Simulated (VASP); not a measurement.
**GaAs: single point with PBE+D3(BJ)**

GaAs, a slab with vacuum:

```
Ga As
1.0
     3.90200    0.00000    0.00000
    -1.95100    3.37923    0.00000
     0.00000    0.00000   28.00000
Ga As
1 1
Direct
  0.33333 0.66667 0.50511
  0.66667 0.33333 0.49489
```

- Program: VASP 6.6.1
- Task: single point
- Functional: PBE
- Dispersion: D3(BJ)
- Potentials or basis: VASP PAW PBE potentials, release 64 (Ga_d, As)
- Cutoff: 400 eV
- k mesh: 9 × 9 × 1
- Occupations: gaussian, width 0.02 eV
- Spin: no spin polarisation
- Dipole correction: yes
- Further INCAR settings: ALGO = Normal; EDIFF = 1e-06; NBANDS = 16; NELMDL = -8

```yaml
Largest_force: 0.511 eV/Å
Band_gap_on_the_k_mesh: 1.31 eV (least direct gap 1.81 eV)
Dispersion_energy_per_atom: -0.143 eV
```

Forces on the atoms (eV/Å):
```
Ga   0.000  0.000  0.511
As   0.000  0.000 -0.511
```

Levels at points of the mesh, in eV from the valence-band top:
```
           k point  band 7  band 8  band 9  band 10  band 11  band 12
(0.00, 0.00, 0.00)   -2.48   -0.50   -0.50     1.31     3.83     4.91
```

Run time: 2.1 min on 1 thread of Intel(R) Xeon(R) Processor (Emerald Rapids), on a shared host, peak memory 0.4 GiB.
